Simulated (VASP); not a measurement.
# Ta12SF6 in VASP: single point with PBE+D3(BJ)

Aim: the single point of Ta12SF6 with PBE+D3(BJ).

Everything below comes from runs of VASP 6.6.1. Logs are shortened: lines on timing, memory, paths and dates and some standing lists are left out, and cuts for length are marked.

### 1 The cell of the first run

The cell holds a slab with vacuum, 19 atoms: a = 5.690 Å, b = 5.690 Å, c = 25.806 Å, α = 90.00°, β = 90.00°, γ = 109.47°.

### 2 Single point, PBE+D3(BJ)

INCAR

```
SYSTEM = Ta12SF6
ALGO = Normal ; DIPOL = 0.5 0.5 0.498
EDIFF = 1E-6 ; ENCUT = 520
GGA = PE ; GGA_COMPAT = .False.
IDIPOL = 3 ; ISIF = 2
ISMEAR = 0 ; IVDW = 12
LASPH = .True. ; LCHARG = .True.
LDIPOL = .True. ; LELF = .True.
LREAL = .False. ; LVACPOTAV = .True.
LVHAR = .True. ; LWAVE = .False.
NBANDS = 105 ; NELM = 120
NELMDL = -8 ; PREC = Accurate
SIGMA = 0.1
```

KPOINTS

```
k-points
0
Gamma
  4 4 1
  0 0 0
```

POSCAR

```
Ta12SF6
1.0
    5.6896945745      0.0000000000      0.0000000000
   -1.8965648582      5.3642954887      0.0000000000
    0.0000000000      0.0000000000     25.8056161666
Ta S F
12 1 6
Direct
    0.2500000000      0.2500000000      0.3100100361
    0.2500000000      0.7500000000      0.3100100361
    0.7500000000      0.2500000000      0.3100100361
    0.7500000000      0.7500000000      0.3100100361
    0.5000000000      0.5000000000      0.3980324463
    0.5000000000      0.0000000000      0.3979478294
    0.0000000000      0.5000000000      0.3980504817
    0.0000000000      0.0000000000      0.3980315733
    0.7497573397      0.7502586638      0.4859734567
    0.7494477735      0.2494524205      0.4858908556
    0.2505522265      0.7505475795      0.4858908556
    0.2502426603      0.2497413362      0.4859734567
    1.0000000000      0.5000000000      0.6692300843
    0.7414337295      0.2735804947      0.6689492069
    1.2585662705      0.7264195053      0.6689492069
    1.1487641828      0.3058489173      0.6689618594
    0.8512358172      0.6941510827      0.6689618594
    1.0000000000      0.5000000000      0.7309863024
    1.0000000000      0.5000000000      0.6066400547
```

Potentials or basis: VASP PAW PBE potentials, release 64 (Ta_pv, S, F).

Run with:

```sh
$ cat potpaw_PBE.64/Ta_pv/POTCAR potpaw_PBE.64/S/POTCAR potpaw_PBE.64/F/POTCAR > POTCAR
$ mpirun -np 1 vasp_std > vasp.out
```

OUTCAR:

```text
SYSTEM = Ta12SF6
   EDIFF = 1E-6
   ENCUT = 520
   GGA = PE
   ISIF = 2
   ISMEAR = 0
   IVDW = 12
   LASPH = .True.
   LREAL = .False.
   NELM = 120
   NELMDL = -8
   PREC = Accurate
 IVDW          = 12

 ion  position               nearest neighbor table
   1  0.250  0.250  0.310-   8 2.80   5 2.80   3 2.84   3 2.84   2 2.84   2 2.84   6 3.25   7 3.25
                             4 3.28   4 3.28
   2  0.250  0.750  0.310-   6 2.80   7 2.80   4 2.84   4 2.84   1 2.84   1 2.84   8 3.25   5 3.25
                             3 3.28   3 3.28
   3  0.750  0.250  0.310-   6 2.80   7 2.80   1 2.84   1 2.84   4 2.84   4 2.84   8 3.25   5 3.25
                             2 3.28   2 3.28
   4  0.750  0.750  0.310-   8 2.80   5 2.80   2 2.84   2 2.84   3 2.84   3 2.84   6 3.25   7 3.25
                             1 3.28   1 3.28
   5  0.500  0.500  0.398-   9 2.80  12 2.80   1 2.80   4 2.80   7 2.84   7 2.84   6 2.84   6 2.84
                            11 3.25  10 3.25   3 3.25   2 3.25   8 3.28   8 3.28
   6  0.500  0.000  0.398-  10 2.80  11 2.80   2 2.80   3 2.80   8 2.84   8 2.84   5 2.84   5 2.84
                             9 3.25  12 3.25   1 3.25   4 3.25   7 3.28   7 3.28
   7  0.000  0.500  0.398-  10 2.80  11 2.80   2 2.80   3 2.80   5 2.84   5 2.84   8 2.84   8 2.84
                             9 3.25  12 3.25   1 3.25   4 3.25   6 3.28   6 3.28
   8  0.000  0.000  0.398-   9 2.80  12 2.80   1 2.80   4 2.80   7 2.84   7 2.84   6 2.84   6 2.84
                            11 3.25  10 3.25   3 3.25   2 3.25   5 3.28   5 3.28
   9  0.750  0.750  0.486-   8 2.80   5 2.80  10 2.84  11 2.84  11 2.85  10 2.85   6 3.25   7 3.25
                            12 3.28  12 3.29
  10  0.749  0.249  0.486-   6 2.80   7 2.80   9 2.84  12 2.84  12 2.85   9 2.85   5 3.25   8 3.25
                            11 3.28  11 3.29
  11  0.251  0.751  0.486-   6 2.80   7 2.80  12 2.84   9 2.84   9 2.85  12 2.85   5 3.25   8 3.25
                            10 3.28  10 3.29
  12  0.250  0.250  0.486-   8 2.80   5 2.80  11 2.84  10 2.84  10 2.85  11 2.85   6 3.25   7 3.25
                             9 3.28   9 3.29
  13  0.000  0.500  0.669-  18 1.59  17 1.60  16 1.60  15 1.60  14 1.60  19 1.62
  14  0.741  0.274  0.669-  13 1.60
  15  0.259  0.726  0.669-  13 1.60
  16  0.149  0.306  0.669-  13 1.60
  17  0.851  0.694  0.669-  13 1.60
  18  0.000  0.500  0.731-  13 1.59
  19  0.000  0.500  0.607-  13 1.62

  LATTYP: Found a base centered orthorhombic cell.
 ALAT       =     6.5698933884
 B/A-ratio  =     1.4142135624
 C/A-ratio  =     3.9278591967

  Lattice vectors:

 A1 = (   5.6896945745,   0.0000000000,   0.0000000000)
 A2 = (  -1.8965648582,   5.3642954887,   0.0000000000)
 A3 = (   0.0000000000,   0.0000000000,  25.8056161666)

Analysis of symmetry for initial positions (statically):
=====================================================================
 Subroutine PRICEL returns:
[... 158 lines left out ...]
   EFERMI_NEDOS =   21; number of points for ismear=-14 and -15
   IALGO  =     38    algorithm
   IMIX   =      4    mixing-type and parameters
     AMIX     =   0.40;   BMIX     =  1.00
     AMIX_MAG =   1.60;   BMIX_MAG =  1.00
  volume/ion in A,a.u.               =      41.45       279.74
  Fermi-wavevector in a.u.,A,eV,Ry     =   1.000907  1.891440 13.630517  1.001815
  Thomas-Fermi vector in A             =   2.133294
   LORBIT       =      0    0 simple, 1 ext, 2 COOP (PROOUT), +10 PAW based schemes
   GGA     = PE    functional components
   LHFCALC =     F    Hartree Fock is set to
   AEXX    =    0.0000 exact exchange contribution
   IVDW    =    12    specifies the selected vdW correction
   LEPSILON=     F    determine dielectric tensor
   LRPA    =     F    only Hartree local field effects (RPA)
 non-spin polarized calculation
 Gauss-broadening in eV      SIGMA  =   0.10
  energy-cutoff  :      520.00
  volume of cell :      787.62
 maximum number of plane-waves:     21251
   NGX = 21   NGY = 21   NGZ = 95

 dipolmoment           0.000000      0.000000     -0.005091 electrons x Angstroem

 number of electron     180.0000021 magnetization

 dipolmoment           0.000000      0.000000      0.021343 electrons x Angstroem

 Free energy of the ion-electron system (eV)
  ---------------------------------------------------
  ext. energy  EPLUGINS =         0.00000000
  ---------------------------------------------------
  free energy    TOTEN  =      -159.83225293 eV

  energy without entropy =     -159.75284912  energy(sigma->0) =     -159.79255103

 E-fermi :  -1.0346     XC(G=0):  -5.3249

 val. band max:       -1.0414428264   @ k =   0.5000   0.2500   0.0000
 cond. band min:      -1.0023181020   @ k =   0.0000   0.2500   0.0000
 fundamental gap:      0.0391247244
 Fermi energy:        -1.0346150621

 k-point     1 :       0.0000    0.0000    0.0000
  band No.  band energies     occupation
      1     -35.5843      2.00000
      2     -35.5827      2.00000
      3     -35.5773      2.00000
      4     -35.5402      2.00000
      5     -35.4999      2.00000
      6     -35.4812      2.00000
[... 1039 lines left out ...]
    101       0.1369      0.00000
    102       0.7383      0.00000
 [bands above 102 left out]

------------------------ aborting loop because EDIFF is reached ----------------------------------------

 Edisp (eV)   -5.54570

 E8    (eV) :    -2.9278

  FORCE on cell =-STRESS in cart. coord.  units (eV):
  Direction    XX          YY          ZZ          XY          YZ          ZX
  --------------------------------------------------------------------------------------
  -------------------------------------------------------------------------------------
  Total     -13.34196   -12.38630     0.11569     1.31988     0.00000     0.00000
  in kB     -27.14029   -25.19627     0.23533     2.68490     0.00000     0.00000
  external pressure =      -17.37 kB  Pullay stress =        0.00 kB

 VOLUME and BASIS-vectors are now :
 -----------------------------------------------------------------------------
  energy-cutoff  :      520.00
  volume of cell :      787.62
      direct lattice vectors                 reciprocal lattice vectors
     5.689694574  0.000000000  0.000000000     0.175756359  0.062139257  0.000000000
    -1.896564858  5.364295489  0.000000000     0.000000000  0.186417770  0.000000000
     0.000000000  0.000000000 25.805616167     0.000000000  0.000000000  0.038751255

 POSITION                                       TOTAL-FORCE (eV/Angst)
 -----------------------------------------------------------------------------------
      0.94828      1.34107      8.00000         0.000593     -0.000353     -0.006505
     -0.00000      4.02322      8.00000        -0.001800     -0.002579     -0.006798
      3.79313      1.34107      8.00000         0.001800      0.002579     -0.006798
      2.84485      4.02322      8.00000        -0.000593      0.000353     -0.006505
      1.89656      2.68215     10.27147         0.000000     -0.000000      0.000462
      2.84485      0.00000     10.26929         0.000000     -0.000000      0.000871
[... 11 lines left out ...]
     -0.94828      2.68215     18.86355         0.000000     -0.000000      0.119639
     -0.94828      2.68215     15.65472         0.000000     -0.000000     -0.173833
 -----------------------------------------------------------------------------------
    total drift:                                0.000000      0.000000     -0.004532

  FREE ENERGIE OF THE ION-ELECTRON SYSTEM (eV)
  ---------------------------------------------------
  free  energy   TOTEN  =      -165.3779522511 eV

  energy  without entropy=     -165.2985484376  energy(sigma->0) =     -165.33825034

 vacuum level on the upper side and lower side of the slab         3.853         3.726
```

OSZICAR:

```text
N       E                     dE             d eps       ncg     rms          rms(c)
DAV:   1     0.172913493197E+04    0.17291E+04   -0.97283E+04  2548   0.150E+03
DAV:   2    -0.287448149759E+02   -0.17579E+04   -0.17157E+04  2508   0.397E+02
DAV:   3    -0.170139027831E+03   -0.14139E+03   -0.13753E+03  2573   0.102E+02
[... 33 lines left out ...]
DAV:  37    -0.159832246840E+03   -0.19312E-04   -0.22252E-06  1550   0.609E-03    0.561E-02
DAV:  38    -0.159832248793E+03   -0.19525E-05   -0.10954E-06  1389   0.392E-03    0.353E-02
DAV:  39    -0.159832250253E+03   -0.14596E-05   -0.47520E-07  1363   0.193E-03    0.222E-02
DAV:  40    -0.159832252183E+03   -0.19309E-05   -0.43604E-07  1347   0.180E-03    0.988E-03
DAV:  41    -0.159832252934E+03   -0.75067E-06   -0.22412E-07  1239   0.130E-03
   1 F= -.16537795E+03 E0= -.16533825E+03  d E =-.794038E-01
```

Wall time 53 min (1 thread of Intel Xeon Platinum 8559C (Emerald Rapids), shared host); peak memory 1 GiB.

Results:

| Item | Value |
| --- | --- |
| Free energy | -165.3780 eV |
| Largest force | 0.174 eV/Å |
| Band gap on the k mesh | zero (bands 90 and 91 overlap by 0.90 eV) |
| Dispersion energy per atom | -0.292 eV |

Forces in eV/Å, atoms in the order of the input:
```
Ta   0.001  0.000 -0.007
Ta  -0.002 -0.003 -0.007
Ta   0.002  0.003 -0.007
Ta  -0.001  0.000 -0.007
Ta   0.000  0.000  0.000
Ta   0.000  0.000  0.001
Ta   0.000  0.000  0.000
Ta   0.000  0.000  0.001
Ta   0.000  0.000  0.008
Ta   0.000  0.000  0.011
Ta   0.000  0.000  0.011
Ta   0.000  0.000  0.008
S    0.000  0.000  0.019
F   -0.088 -0.105  0.006
F    0.088  0.105  0.006
F    0.106 -0.087  0.005
F   -0.106  0.087  0.005
F    0.000  0.000  0.120
F    0.000  0.000 -0.174
```

Caveat: spin-orbit coupling is left out, which moves the levels of the heavy elements.

The gap in the log of VASP goes by the Fermi energy; the results here count the filled bands.